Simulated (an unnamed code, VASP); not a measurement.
MgH2: VASP beside the unnamed code

```xyz
3
Lattice="2.5908 0.0000 0.0000 0.0000 2.5908 0.0000 0.0000 0.0000 4.7625" Properties=species:S:1:pos:R:3 pbc="T T T"
Mg    0.0000    0.0000    2.3813
H     0.0000    0.0000    0.8188
H     0.0000    0.0000    3.9437
```

Alike in both runs: task relaxation of cell and atoms; functional PBE; k mesh 5 × 5 × 3; occupations gaussian, width 0.15 eV; no spin polarisation.

|  | VASP | unnamed code |
| --- | --- | --- |
| version | VASP 6.6.1 | unnamed code |
| potentials or method | VASP PAW PBE potentials, release 64 (Mg, H), cutoff 600 eV | scalar-relativistic, plane waves, PAW |
| valence electrons in the cell | 4 | 12 |

|  | VASP | unnamed code | unnamed code less VASP |
| --- | --- | --- | --- |
| gap on the k mesh at the Fermi level, each at its own relaxed structure (eV) | none | none | - |
| relaxed volume (Å³/atom) | 17.35 | 18.61 | +1.262 |
| relaxed cell length with the largest relative difference (Å) | 6.021 | 6.422 | +0.4018 |

A gap of «none» marks a metal or a gap that the smearing closes. One of these differences is far larger than is usual between the two programs; its cause wasn't traced. VASP's potentials hold 4 valence electrons a cell and the unnamed code's 12, so a difference there can come from the potentials and not from the codes.

The k mesh is coarse, so the values compare programs but aren't converged. Noted on VASP's run: the volume moved by over 15 %.

Run times:

|  | VASP | unnamed code |
| --- | --- | --- |
| wall time | not given | 9.3 s |
| run on | 1 core | 1 thread |
| processor | Intel Xeon Platinum 8488C (Sapphire Rapids) | Arm Neoverse V1 |
| launch command | `mpirun -np 1 vasp_std > vasp.out` | `dft run input.yaml --threads 1 --pin off --max-ram 2560MiB --backend cpu --events-out ev --progress --plain --runs-dir out` |

Each time is that of a single run on a shared host, so it is rough. The unnamed code's time covers its whole relaxation, of 17 steps. The unnamed code was a development build.
